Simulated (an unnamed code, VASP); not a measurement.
# One calculation of Be3AgRh4, two programs

```
CELL_PARAMETERS angstrom
2.75346 0.00000 0.00000
-1.37673 2.38456 0.00000
0.00000 0.00000 15.13553
ATOMIC_POSITIONS crystal
Be 0.66667 0.33333 0.50000
Be 0.33333 0.66667 0.27125
Be 0.33333 0.66667 0.72875
Ag 0.66667 0.33333 0.00000
Rh 0.00000 0.00000 0.16096
Rh 0.00000 0.00000 0.61359
Rh 0.00000 0.00000 0.38641
Rh 0.00000 0.00000 0.83904
```

Alike in both runs: functional PBE; k mesh 12 × 12 × 2; occupations gaussian, width 0.1 eV; no spin polarisation.

The unnamed code relaxed the structure, and its values are those at the end. VASP's run is a single point on that final structure, the one shown.

|  | VASP | unnamed code |
| --- | --- | --- |
| version | VASP 6.6.1 | unnamed code |
| potentials or method | VASP PAW PBE potentials, release 64 (Be, Ag, Rh_pv) | scalar-relativistic, plane waves, PAW |
| plane-wave cutoff (eV) | 520 | 420 |
| valence electrons in the cell | 77 | 93 |

|  | VASP | unnamed code | unnamed code less VASP |
| --- | --- | --- | --- |
| gap on the k mesh at the Fermi level (eV) | none | none | - |
| pressure (GPa) | 0.0 | 0.0 | -0.05 |
| rms of the force components (eV/Å) | 0.006 | 0.000 | -0.0056 |

A gap of «none» marks a metal or a gap that the smearing closes. VASP's potentials hold 77 valence electrons a cell and the unnamed code's 93, so a difference there can come from the potentials and not from the codes.

Time and hardware:

- unnamed code: 36 s of wall time on 3 threads of an Intel Xeon Platinum 8488C (Sapphire Rapids), started by `dft run input.yaml --threads 3 --pin off --max-ram 7680MiB --backend cpu --events-out ev --progress --plain --runs-dir out`.

Each time is that of a single run on a host shared with other jobs, which can slow it. The unnamed code's time covers its whole relaxation, of 6 steps. The unnamed code was a development build. These times show the scale of the cost.
